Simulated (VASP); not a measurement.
Here is a VASP 6.6.1 calculation.

File INCAR:

```
PREC     = Accurate       # precision mode
ENCUT    = 520            # plane-wave cutoff, eV
EDIFF    = 1E-7           # SCF threshold, eV
ISMEAR   = 0              # smearing method
SIGMA    = 0.1            # smearing width, eV
LREAL    = False          # projectors in reciprocal space
LASPH    = True           # aspherical terms in the spheres
NELM     = 100            # most SCF steps
ALGO     = Normal         # electronic algorithm
ISIF     = 2              # what is computed and relaxed
LWAVE    = False          # write WAVECAR
LCHARG   = False          # write CHGCAR
GGA      = CA             # functional
NBANDS   = 35             # bands
```

The input KPOINTS:

```
regular mesh
0
Gamma
  6 6 2
```

POSCAR

```
WS2
1.0
    3.1842228900      0.0000000000      0.0000000000
   -1.5921114500      2.7576179200      0.0000000000
    0.0000000000      0.0000000000     12.9782823600
W S
2 4
Direct
    0.3333333300      0.6666666700      0.2500000000
    0.6666666700      0.3333333300      0.7500000000
    0.3333333300      0.6666666700      0.6298049400
    0.6666666700      0.3333333300      0.1298049400
    0.3333333300      0.6666666700      0.8701950600
    0.6666666700      0.3333333300      0.3701950600
```

Potentials or basis: VASP PAW LDA potentials, release 64 (W_sv, S).

Run with:

```bash
$ cat potpaw_LDA.64/W_sv/POTCAR potpaw_LDA.64/S/POTCAR > POTCAR
$ mpirun -np 1 vasp_std > vasp.out
```

Task: Estimate the band gap on the k mesh.

Result: 1.16 eV (least direct gap 1.73 eV).

Task: What does it give for the pressure?

Result: -5.4 GPa.

Task: Estimate the largest force.

Result: 0.276 eV/Å.

Forces in eV/Å, atoms in the order of the input:
```
W    0.000  0.000  0.000
W    0.000  0.000  0.000
S    0.000  0.000  0.276
S    0.000  0.000  0.276
S    0.000  0.000 -0.276
S    0.000  0.000 -0.276
```

Caveat: the cell stands under tension; spin-orbit coupling is left out, which moves the levels of the heavy elements. A k mesh can miss the band edges.

The LDA single point behind this (6 atoms in its input) needed 22 s (wall time) on one MPI rank of Intel Xeon 6975P-C (Granite Rapids). The host was shared with other jobs, which can slow a run.
